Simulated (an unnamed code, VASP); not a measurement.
# One calculation of Al15ZnN15, two programs

```
Al Zn N
1.0
     6.25951    0.00000    0.00000
    -3.12976    5.42090    0.00000
     0.00000    0.00000   10.03481
Al Zn N
15 1 15
Direct
  0.33305 0.16652 0.24971
  0.33652 0.16304 0.74998
  0.16645 0.33310 0.00019
  0.33306 0.66628 0.24972
  0.16837 0.83404 0.49343
  0.33655 0.67328 0.74997
  0.16547 0.83260 0.99938
  0.83328 0.16650 0.24970
  0.66554 0.33123 0.49343
  0.82623 0.16298 0.74999
  0.66695 0.33409 0.99938
  0.83315 0.66643 0.24770
  0.66554 0.83402 0.49343
  0.83314 0.66643 0.74876
  0.66696 0.83257 0.99937
  0.16642 0.33303 0.50369
  0.16646 0.33311 0.19042
  0.33270 0.16684 0.94071
  0.33987 0.15972 0.43848
  0.33986 0.67984 0.43850
  0.16687 0.83330 0.19032
  0.33272 0.66562 0.94070
  0.16350 0.83162 0.69119
  0.81968 0.15970 0.43848
  0.66626 0.33271 0.19032
  0.83392 0.16682 0.94072
  0.66793 0.33606 0.69120
  0.83317 0.66644 0.44175
  0.66629 0.83328 0.19032
  0.83314 0.66642 0.94140
  0.66795 0.83160 0.69120
```

Alike in both runs: functional PBE; k mesh 1 × 1 × 1; occupations fermi-dirac, width 0.01 eV; no spin polarisation.

The unnamed code relaxed the structure, and its values are those at the end. VASP's run is a single point on that final structure, the one shown.

```csv
,VASP,unnamed code
version,VASP 6.6.1,unnamed code
potentials or method,"VASP PAW PBE potentials, release 64 (Al, Zn, N), cutoff 520 eV",plane-wave PAW DFT
valence electrons in the cell,132,132
```

```tsv
	VASP	unnamed code	unnamed code less VASP
rms of the force components (eV/Å)	0.012	0.006	-0.0059
```

Time and hardware:

- unnamed code: 2.7 s of wall time on 8 threads of an Intel Xeon Platinum 8488C (Sapphire Rapids), started by `dft run input.yaml --threads 8 --pin off --max-ram 19783MiB --backend cpu --events-out ev --progress --plain --runs-dir out`.

Each time is that of a single run on a shared host, so it is rough. The unnamed code's time covers its whole relaxation, of 6 steps. The unnamed code was a development build.
